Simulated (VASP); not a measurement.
# VCd (P-6m2) in VASP: single point with PBE

Aim: the single point of VCd with PBE.

All numbers are computed with VASP 6.6.1; they aren't measurements. Logs are shortened: lines on timing, memory, paths and dates and some standing lists are left out, and cuts for length are marked.

**1. The cell of the first run**

Symmetry: P-6m2, No. 187, hexagonal system. The conventional cell has a = 2.840 Å, b = 2.840 Å, c = 4.938 Å, α = 90.00°, β = 90.00°, γ = 120.00°. V (site symmetry -6m2) has 6 V at 2.84 Å and 6 Cd at 2.96 Å within 3.7 Å. Cd (site symmetry -6m2) has 6 Cd at 2.84 Å and 6 V at 2.96 Å within 3.7 Å.

**2. Single point, PBE, collinear spin, ferromagnetic start**

Contents of INCAR:

```
SYSTEM = VCd
  PREC = Accurate
  ENCUT = 520
  EDIFF = 1E-6
  ISMEAR = 0
  SIGMA = 0.1
  LREAL = .FALSE.
  LASPH = .TRUE.
  NELM = 150
  ALGO = Normal
  ISIF = 2
  LWAVE = .FALSE.
  LCHARG = .FALSE.
  ISPIN = 2
  MAGMOM = 0.65 0
  LORBIT = 11
  LMAXMIX = 4
  GGA = PE
  NBANDS = 24
```

Contents of KPOINTS:

```
Automatic mesh
0
G
  24 24 12
  0 0 0
```

Contents of POSCAR:

```
VCd
1.0
    2.8400136232      0.0000000000      0.0000000000
   -1.4200068116      2.4595239448      0.0000000000
    0.0000000000      0.0000000000      4.9375817960
V Cd
1 1
Direct
    0.0000000000      0.0000000000      0.0000000000
    0.6666666667      0.3333333333      0.5000000000
```

Potentials or basis: VASP PAW PBE potentials, release 64 (V_sv, Cd).

On the command line:

```console
$ cat potpaw_PBE.64/V_sv/POTCAR potpaw_PBE.64/Cd/POTCAR > POTCAR
$ mpirun -np 1 vasp_std > vasp.out
```

OUTCAR:

```text
SYSTEM = VCd
   PREC = Accurate
   ENCUT = 520
   EDIFF = 1E-6
   ISMEAR = 0
   LREAL = .FALSE.
   LASPH = .TRUE.
   NELM = 150
   ISIF = 2
   ISPIN = 2
   LORBIT = 11
   GGA = PE

 ion  position               nearest neighbor table
   1  0.000  0.000  0.000-   2 2.96   2 2.96   2 2.96   2 2.96   2 2.96   2 2.96
   2  0.667  0.333  0.500-   1 2.96   1 2.96   1 2.96   1 2.96   1 2.96   1 2.96

  LATTYP: Found a hexagonal cell.
 ALAT       =     2.8400136232
 C/A-ratio  =     1.7385767997

  Lattice vectors:

 A1 = (   2.8400136232,   0.0000000000,   0.0000000000)
 A2 = (  -1.4200068116,   2.4595239448,   0.0000000000)
 A3 = (   0.0000000000,   0.0000000000,   4.9375817960)

Analysis of symmetry for initial positions (statically):
=====================================================================
 Subroutine PRICEL returns:
 Original cell was already a primitive cell.

 Routine SETGRP: Setting up the symmetry group for a
 hexagonal supercell.

 Subroutine GETGRP returns: Found 12 space group operations
 (whereof 12 operations were pure point group operations)
 out of a pool of 24 trial point group operations.

The static configuration has the point symmetry D_3h.

Analysis of symmetry for dynamics (positions and initial velocities):
=====================================================================
 Subroutine PRICEL returns:
 Original cell was already a primitive cell.

 Routine SETGRP: Setting up the symmetry group for a
 hexagonal supercell.

 Subroutine GETGRP returns: Found 12 space group operations
 (whereof 12 operations were pure point group operations)
 out of a pool of 24 trial point group operations.

The dynamic configuration has the point symmetry D_3h.

Analysis of structural, dynamic, and magnetic symmetry:
=====================================================================
 Subroutine PRICEL returns:
 Original cell was already a primitive cell.

 Routine SETGRP: Setting up the symmetry group for a
 hexagonal supercell.

 Subroutine GETGRP returns: Found 12 space group operations
 (whereof 12 operations were pure point group operations)
 out of a pool of 24 trial point group operations.

The overall configuration has the point symmetry D_3h.

 Subroutine INISYM returns: Found 12 space group operations
 (whereof 12 operations are pure point group operations),
 and found     1 'primitive' translations

----------------------------------------------------------------------------------------

                                     Primitive cell

  volume of cell :      34.4894

  direct lattice vectors                    reciprocal lattice vectors
     2.840013623  0.000000000  0.000000000     0.352110987  0.203291373  0.000000000
    -1.420006812  2.459523945  0.000000000     0.000000000  0.406582746  0.000000000
     0.000000000  0.000000000  4.937581796     0.000000000  0.000000000  0.202528290

  length of vectors
     2.840013623  2.840013623  4.937581796     0.406582746  0.406582746  0.202528290

  position of ions in fractional coordinates (direct lattice)
     0.000000000  0.000000000  0.000000000
     0.666666667  0.333333333  0.500000000

  ion indices of the primitive-cell ions
   primitive index   ion index
                 1           1
                 2           2

----------------------------------------------------------------------------------------

 KPOINTS: Automatic mesh

Automatic generation of k-mesh.
 Grid dimensions read from file:
 generate k-points for:   24   24   12

 Generating k-lattice:

  Cartesian coordinates                     Fractional coordinates (reciprocal lattice)
     0.014671291  0.008470474  0.000000000     0.041666667  0.000000000  0.000000000
     0.000000000  0.016940948  0.000000000     0.000000000  0.041666667  0.000000000
     0.000000000  0.000000000  0.016877358     0.000000000  0.000000000  0.083333333

  Length of vectors
     0.016940948  0.016940948  0.016877358

  Shift w.r.t. Gamma in fractional coordinates (k-lattice)
     0.000000000  0.000000000  0.000000000

 Subroutine IBZKPT returns following result:
 ===========================================

 Found    427 irreducible k-points:

 Following reciprocal coordinates:
            Coordinates               Weight
  0.000000  0.000000  0.000000      1.000000
  0.041667  0.000000  0.000000      6.000000
  0.083333 -0.000000  0.000000      6.000000
  0.125000 -0.000000  0.000000      6.000000
  0.166667 -0.000000  0.000000      6.000000
  0.208333 -0.000000  0.000000      6.000000
[... 16 lines left out ...]
  0.416667  0.041667  0.000000     12.000000
  0.458333  0.041667  0.000000     12.000000
 [... further k-points ...]
   k-points           NKPTS =    427   k-points in BZ     NKDIM =    427   number of bands    NBANDS=     24
   number of dos      NEDOS =    301   number of ions     NIONS =      2
   total plane-waves  NPLWV =  23040
   dimension x,y,z NGX =    24 NGY =   24 NGZ =   40
   dimension x,y,z NGXF=    48 NGYF=   48 NGZF=   80
   ions per type =               1   1
   NGX,Y,Z   is equivalent  to a cutoff of  14.05, 14.05, 13.47 a.u.
   NGXF,Y,Z  is equivalent  to a cutoff of  28.10, 28.10, 26.94 a.u.
 SYSTEM =  VCd
   PREC   = accura    normal or accurate (medium, high low for compatibility)
   ISTART =      0    job   : 0-new  1-cont  2-samecut
   ICHARG =      2    charge: 1-file 2-atom 10-const
   ISPIN  =      2    spin polarized calculation?
   LNONCOLLINEAR =      F non collinear calculations
   LSORBIT =      F    spin-orbit coupling
   LASPH  =      T    aspherical Exc in radial PAW
   ENCUT  =  520.0 eV  38.22 Ry    6.18 a.u.   5.28  5.28  9.18*2*pi/ulx,y,z
   NELM   =    150;   NELMIN=  2; NELMDL= -5     # of ELM steps
   EDIFF  = 0.1E-05   stopping-criterion for ELM
   LREAL  =      F    real-space projection
   EDIFFG = 0.1E-04   stopping-criterion for IOM
   NSW    =      0    number of steps for IOM
   IBRION =     -1    ionic relax: 0-MD 1-quasi-New 2-CG
   NFREE  =      0    steps in history (QN), initial steepest desc. (CG)
   ISIF   =      2    stress and relaxation
   ISYM   =      2    0-nonsym 1-usesym 2-fastsym
   POTIM  = 0.5000    time-step for ionic-motion
   TEBEG  =    0.0;   TEEND  =   0.0 temperature during run
   PSTRESS=    0.0 pullay stress
   NELECT =      25.0000    total number of electrons
   NUPDOWN=      -1.0000    fix difference up-down
   EMIN   =  10.00;   EMAX   =-10.00  energy-range for DOS
   EFERMI =   0.00;   METHOD = LEGACY
   ISMEAR =     0;   SIGMA  =   0.10  broadening in eV -4-tet -1-fermi 0-gaus
   EFERMI_NEDOS =   21; number of points for ismear=-14 and -15
   IALGO  =     38    algorithm
   IMIX   =      4    mixing-type and parameters
     AMIX     =   0.40;   BMIX     =  1.00
     AMIX_MAG =   1.60;   BMIX_MAG =  1.00
  volume/ion in A,a.u.               =      17.24       116.37
  Fermi-wavevector in a.u.,A,eV,Ry     =   1.470594  2.779020 29.424611  2.162648
  Thomas-Fermi vector in A             =   2.585832
   LORBIT       =     11    0 simple, 1 ext, 2 COOP (PROOUT), +10 PAW based schemes
   GGA     = PE    functional components
   LHFCALC =     F    Hartree Fock is set to
   AEXX    =    0.0000 exact exchange contribution
   IVDW    =     0    specifies the selected vdW correction
   LEPSILON=     F    determine dielectric tensor
   LRPA    =     F    only Hartree local field effects (RPA)
 spin polarized calculation
 Gauss-broadening in eV      SIGMA  =   0.10
  energy-cutoff  :      520.00
  volume of cell :       34.49
 maximum number of plane-waves:       944
 NGX is ok and might be reduce to    24

 number of electron      25.0000010 magnetization       0.8473870

 Free energy of the ion-electron system (eV)
  ---------------------------------------------------
  ext. energy  EPLUGINS =         0.00000000
  ---------------------------------------------------
  free energy    TOTEN  =        -8.79896363 eV

  energy without entropy =       -8.78864710  energy(sigma->0) =       -8.79380536

 E-fermi :   5.7510     XC(G=0): -11.9357

 val. band max:        5.7496612784   @ k =   0.4167   0.0417   0.2500
 cond. band min:       5.7522127111   @ k =   0.4167   0.0833   0.3333
 fundamental gap:      0.0025514327
 Fermi energy:         5.7509930174

 spin component 1

 k-point     1 :       0.0000    0.0000    0.0000
  band No.  band energies     occupation
      1     -58.7535      1.00000
      2     -32.7246      1.00000
      3     -32.3013      1.00000
      4     -32.3013      1.00000
      5      -4.1749      1.00000
      6      -3.4332      1.00000
[... 16 lines left out ...]
     23      25.6220      0.00000
     24      25.6220      0.00000

 k-point     2 :       0.0417    0.0000    0.0000
  band No.  band energies     occupation
      1     -58.7526      1.00000
      2     -32.7237      1.00000
      3     -32.3079      1.00000
      4     -32.3029      1.00000
      5      -4.1450      1.00000
      6      -3.4437      1.00000
[... 16 lines left out ...]
     23      26.1661      0.00000
     24      26.2871      0.00000

 k-point     3 :       0.0833   -0.0000    0.0000
  band No.  band energies     occupation
      1     -58.7497      1.00000
      2     -32.7210      1.00000
      3     -32.3269      1.00000
      4     -32.3073      1.00000
      5      -4.0633      1.00000
      6      -3.4714      1.00000
[... 16 lines left out ...]
     23      25.1886      0.00000
     24      26.7969      0.00000
[... 514 lines left out ...]
 k-point    23 :       0.4167    0.0417    0.0000
  band No.  band energies     occupation
      1     -58.6982      1.00000
      2     -32.6724      1.00000
      3     -32.6593      1.00000
      4     -32.3902      1.00000
      5      -4.3302      1.00000
      6      -3.6581      1.00000
[... 16 lines left out ...]
     23      22.1772      0.00000
     24      23.1935      0.00000

 k-point    24 :       0.4583    0.0417    0.0000
  band No.  band energies     occupation
      1     -58.6963      1.00000
      2     -32.6714      1.00000
      3     -32.6706      1.00000
      4     -32.3933      1.00000
      5      -4.3569      1.00000
      6      -3.6895      1.00000
[... 16 lines left out ...]
     23      22.1565      0.00000
     24      23.0191      0.00000

 [... further k-points ...]

 spin component 2

 k-point     1 :       0.0000    0.0000    0.0000
  band No.  band energies     occupation
      1     -58.1226      1.00000
      2     -32.0901      1.00000
      3     -31.6825      1.00000
      4     -31.6825      1.00000
      5      -4.1664      1.00000
      6      -3.4237      1.00000
[... 16 lines left out ...]
     23      25.7930      0.00000
     24      25.7930      0.00000

 k-point     2 :       0.0417    0.0000    0.0000
  band No.  band energies     occupation
      1     -58.1217      1.00000
      2     -32.0891      1.00000
      3     -31.6890      1.00000
      4     -31.6840      1.00000
      5      -4.1367      1.00000
      6      -3.4342      1.00000
[... 16 lines left out ...]
     23      26.3294      0.00000
     24      26.4543      0.00000

 k-point     3 :       0.0833   -0.0000    0.0000
  band No.  band energies     occupation
      1     -58.1188      1.00000
      2     -32.0864      1.00000
      3     -31.7081      1.00000
      4     -31.6885      1.00000
      5      -4.0554      1.00000
      6      -3.4618      1.00000
[... 16 lines left out ...]
     23      25.3461      0.00000
     24      27.0997      0.00000
[... 514 lines left out ...]
 k-point    23 :       0.4167    0.0417    0.0000
  band No.  band energies     occupation
      1     -58.0673      1.00000
      2     -32.0409      1.00000
      3     -32.0365      1.00000
      4     -31.7714      1.00000
      5      -4.3195      1.00000
      6      -3.6417      1.00000
[... 16 lines left out ...]
     23      22.3617      0.00000
     24      23.5519      0.00000

 k-point    24 :       0.4583    0.0417    0.0000
  band No.  band energies     occupation
      1     -58.0653      1.00000
      2     -32.0531      1.00000
      3     -32.0347      1.00000
      4     -31.7744      1.00000
      5      -4.3462      1.00000
      6      -3.6729      1.00000
[... 16 lines left out ...]
     23      22.3419      0.00000
     24      23.3773      0.00000

 [... further k-points ...]
[... 5 lines left out ...]
  --------------------------------------------------------------------------------------
  -------------------------------------------------------------------------------------
  Total        0.1319181      0.1319181      0.1008329     -0.0000000      0.0000000      0.0000000
  in kB        6.1281470      6.1281470      4.6841077     -0.0000000      0.0000000      0.0000000
  external PRESSURE =       5.6468006 kB  Pullay stress =       0.0000000 kB

 VOLUME and BASIS-vectors are now :
 -----------------------------------------------------------------------------
  energy-cutoff  :      520.00
  volume of cell :       34.49
      direct lattice vectors                 reciprocal lattice vectors
     2.840013623  0.000000000  0.000000000     0.352110987  0.203291373  0.000000000
    -1.420006812  2.459523945  0.000000000     0.000000000  0.406582746  0.000000000
     0.000000000  0.000000000  4.937581796     0.000000000  0.000000000  0.202528290

 POSITION                                       TOTAL-FORCE (eV/Angst)
 -----------------------------------------------------------------------------------
      0.00000      0.00000      0.00000         0.000000      0.000000      0.000000
      1.42001      0.81984      2.46879        -0.000000     -0.000000      0.000000
 -----------------------------------------------------------------------------------
    total drift:                               -0.000000      0.000000      0.000000

  FREE ENERGIE OF THE ION-ELECTRON SYSTEM (eV)
  ---------------------------------------------------
  free  energy   TOTEN  =        -8.7989636271 eV

  energy  without entropy=       -8.7886471014  energy(sigma->0) =       -8.79380536

 total charge

# of ion       s       p       d       tot
------------------------------------------
    1        2.262   6.142   2.953  11.357
    2        0.547   0.450   9.464  10.461
--------------------------------------------------
tot          2.808   6.592  12.417  21.818

 magnetization (x)

# of ion       s       p       d       tot
------------------------------------------
    1        0.005   0.035   0.627   0.668
    2       -0.001   0.003   0.012   0.014
--------------------------------------------------
tot          0.004   0.038   0.640   0.682
```

Wall time 13 min (1 thread of Oxide Virtual Turin-like, shared host); peak memory 0.56 GiB.

What came out:

```yaml
Free_energy: -8.7990 eV
Pressure: 0.6 GPa
Net_moment: 0.85 μB per cell
Site_moments: V +0.67; Cd +0.01 μB
Valence_electrons_inside_the_program's_atomic_spheres: V 11.36; Cd 10.46
```

Stress tensor (GPa, compression positive):
```
0.61 0.00 0.00
0.00 0.61 0.00
0.00 0.00 0.47
```

Levels at points of the mesh, in eV from the Fermi level:
Spin up:
```
           k point  band 11  band 12  band 13  band 14  band 15  band 16
(0.00, 0.00, 0.00)    -2.67    -1.84     0.11     0.11     1.40     1.40
(0.50, 0.00, 0.00)    -1.64    -1.62    -0.69     1.03     2.28     2.63
(0.00, 0.00, 0.50)    -5.57    -1.51     0.14     0.14     1.39     1.39
(0.50, 0.00, 0.50)    -2.22    -0.87     0.04     0.84     0.99     2.28
```
Spin down:
```csv
k point,band 9,band 10,band 11,band 12,band 13,band 14,band 15,band 16
"(0.00, 0.00, 0.00)",-8.27,-8.27,-1.99,-1.68,0.75,0.75,1.80,1.80
"(0.50, 0.00, 0.00)",-7.80,-2.67,-1.31,-1.20,-0.33,1.43,2.94,3.29
"(0.00, 0.00, 0.50)",-8.27,-7.25,-5.21,-0.74,0.78,0.78,1.79,1.79
"(0.50, 0.00, 0.50)",-7.80,-2.26,-1.65,-0.76,0.64,1.23,1.55,2.94
```
